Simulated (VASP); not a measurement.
Sn2GeSe3:

```xyz
6
Lattice="3.7525 2.1665 3.4523 -3.7525 2.1665 3.4523 0.0000 -4.3330 3.4523" Properties=species:S:1:pos:R:3 pbc="T T T"
Sn    0.0000    0.0000    6.8904
Sn    0.0000    0.0000    3.4665
Ge    0.0000    0.0000    0.0000
Se   -1.8762    1.0832    1.7262
Se    1.8762    1.0832    1.7262
Se    0.0000   -2.1665    1.7262
```

The cell was generated, and may not be a known phase.

```yaml
Program: VASP 6.6.1
Task: relaxation of cell and atoms
Functional: PBE
Potentials_or_basis: VASP PAW PBE potentials, release 64 (Sn_d, Ge_d, Se)
Cutoff: 600 eV
k_mesh: 6 × 6 × 6
Occupations: gaussian, width 0.1 eV
Spin: no spin polarisation
```

At the start: pressure 0.6 GPa; volume 28.07 Å³/atom.

Where does the relaxation end?

Over 10 steps the energy falls by 2.3 meV/atom and the volume is 28.59 Å³/atom (+1.9 %); space group R-3m (No. 166, to 0.1 Å) before and after.

The path:
```tsv
step	energy change (eV)	largest force (eV/Å)	pressure (GPa)	volume (Å³)
1	0.0000	0.0451	0.65	168.40
2	-0.0090	0.1184	-0.22	171.17
3	-0.0091	0.1064	-0.16	170.97
4	-0.0115	0.0787	-0.06	170.70
5	-0.0126	0.0486	0.04	170.40
6	-0.0126	0.0446	0.05	170.36
7	-0.0129	0.0360	0.04	170.58
8	-0.0135	0.0147	0.02	171.13
9	-0.0133	0.0271	0.00	172.22
10	-0.0136	0.0019	0.01	171.56
```

Final structure:
```xyz
6
Lattice="3.7505 2.1654 3.5209 -3.7505 2.1654 3.5209 0.0000 -4.3307 3.5209" Properties=species:S:1:pos:R:3 pbc="T T T"
Sn    0.0000    0.0000    7.0535
Sn    0.0000    0.0000    3.5093
Ge    0.0000    0.0000    0.0000
Se   -1.8752    1.0827    1.7605
Se    1.8752    1.0827    1.7605
Se    0.0000   -2.1654    1.7605
```

The PBE cell relaxation behind this (6 atoms in its input) took 58 min of wall time on one MPI rank of Intel Xeon 8259CL. Launch command: `mpirun -np 1 vasp_std > vasp.out`. The host was shared with other jobs.
